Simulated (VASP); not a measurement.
**HoO3: single point with PBE**

HoO3:

```
CELL_PARAMETERS angstrom
0.00000 3.32191 0.00000
0.00000 0.00000 4.35800
6.64383 0.00000 0.00000
ATOMIC_POSITIONS crystal
Ho 0.00000 0.50000 0.50000
Ho 0.00000 0.50000 0.00000
O 0.50000 0.00000 0.25000
O 0.50000 0.00000 0.75000
O 0.00000 0.00000 0.00000
O 0.00000 0.00000 0.50000
O 0.50000 0.50000 0.25000
O 0.50000 0.50000 0.75000
```

| Quantity | Value |
| --- | --- |
| Program | VASP 6.6.1 |
| Task | single point |
| Functional | PBE |
| Potentials or basis | VASP PAW PBE potentials, release 64 (Ho_3, O), 4f in core |
| Cutoff | 600 eV |
| k mesh | 6 × 6 × 4 |
| Occupations | gaussian, width 0.2 eV |
| Spin | no spin polarisation |
| Dipole correction | no |
| Mended | yes |
| Further INCAR settings | ALGO = Normal; EDIFF = 1e-06; NBANDS = 37 |

| Quantity | Value |
| --- | --- |
| Pressure | 0.9 GPa |
| Band gap on the k mesh | zero (bands 27 and 28 overlap by 2.53 eV) |

Stress tensor (GPa, compression positive):
```
-2.05  0.00  0.00
 0.00 -1.84  0.00
 0.00  0.00  6.67
```

Levels at points of the mesh, in eV from the Fermi level:
```
           k point  band 23  band 24  band 25  band 26  band 27  band 28  band 29  band 30
(0.00, 0.00, 0.00)    -1.50    -1.50    -1.40    -1.26     0.52     0.52     1.09     1.27
(0.50, 0.00, 0.00)    -1.50    -1.50    -1.39    -1.26     0.99     0.99     1.27     1.36
(0.00, 0.50, 0.00)    -1.98    -1.88    -1.71    -1.69    -1.53    -1.31     0.36     0.36
(0.50, 0.50, 0.00)    -1.97    -1.88    -1.71    -1.69    -1.56    -1.54     0.85     0.86
(0.00, 0.00, 0.50)    -1.45    -1.45    -0.32    -0.32    -0.08    -0.08     1.33     1.33
(0.50, 0.00, 0.50)    -1.45    -1.45     0.25     0.25     0.26     0.26     1.31     1.31
(0.00, 0.50, 0.50)    -2.28    -2.28    -1.49    -1.49    -0.49    -0.49    -0.29    -0.29
(0.50, 0.50, 0.50)    -2.18    -2.18    -1.64    -1.64     0.08     0.08     0.10     0.10
```

Wall time 2.1 min on 1 thread of Intel(R) Xeon(R) 6975P-C (Granite Rapids), on a shared host, peak memory 0.32 GiB.

Caveat: spin-orbit coupling is left out, which moves the levels of the heavy elements; the 4f electrons are frozen in the core, so they carry no moment and show no levels; the run has no spin polarisation. Spin polarisation is off, so any magnetic state and its effect on volume and gap are missing.
